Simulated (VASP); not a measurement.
## Li (a cell with a defect): single point with PBE+D3(BJ)

Li (a cell with a defect):

```
Li
1.0
     6.98000    0.00000    0.00000
     0.00000    6.98000    0.00000
     0.00000    0.00000    6.98000
Li
17
Direct
  0.00175 0.95085 0.97336
  0.44787 0.99687 0.02346
  0.94031 0.51285 0.94183
  0.99584 0.98697 0.48573
  0.37180 0.34070 0.38409
  0.48586 0.48718 0.99138
  0.46298 0.96902 0.47473
  0.73236 0.22464 0.23367
  0.97703 0.48414 0.49897
  0.22457 0.70534 0.23902
  0.23707 0.23770 0.74659
  0.58330 0.55635 0.55676
  0.73785 0.74051 0.23202
  0.72143 0.21872 0.74235
  0.24541 0.71591 0.73156
  0.71597 0.81184 0.77363
  0.12516 0.24592 0.15618
```

* Program: VASP 6.6.1
* Task: single point
* Functional: PBE
* Dispersion: D3(BJ)
* Potentials or basis: VASP PAW PBE potentials, release 64 (Li_sv)
* Cutoff: 520 eV
* k mesh: 3 × 3 × 3
* Occupations: gaussian, width 0.05 eV
* Spin: no spin polarisation
* Dipole correction: no
* Further INCAR settings: LREAL = Auto; ALGO = Normal; EDIFF = 1e-06; NBANDS = 40

- Largest force: 0.011 eV/Å
- Band gap on the k mesh: zero (an odd number of electrons rules out a gap without spin polarisation)
- Dispersion energy per atom: -0.172 eV

Forces on the atoms (eV/Å):
```
Li  -0.004  0.000 -0.004
Li   0.000  0.002  0.001
Li   0.001 -0.011  0.000
Li  -0.001 -0.006  0.001
Li   0.001 -0.002  0.011
Li  -0.003 -0.004  0.002
Li  -0.005  0.009 -0.004
Li   0.001 -0.003  0.002
Li   0.000  0.001  0.003
Li  -0.004 -0.001 -0.004
Li   0.003  0.000 -0.002
Li   0.006  0.003 -0.005
Li   0.001  0.000 -0.001
Li   0.000  0.001 -0.006
Li  -0.003  0.004  0.003
Li   0.000  0.004  0.002
Li   0.007  0.001  0.001
```

Levels at points of the mesh, in eV from the Fermi level:
```csv
k point,band 22,band 23,band 24,band 25,band 26,band 27,band 28,band 29
"(0.00, 0.00, 0.00)",-1.18,-1.17,-1.15,0.04,0.09,0.33,0.35,0.39
```

Run time: 14 min on 1 thread of AMD EPYC 7571, with other jobs on the host, peak memory 0.37 GiB.
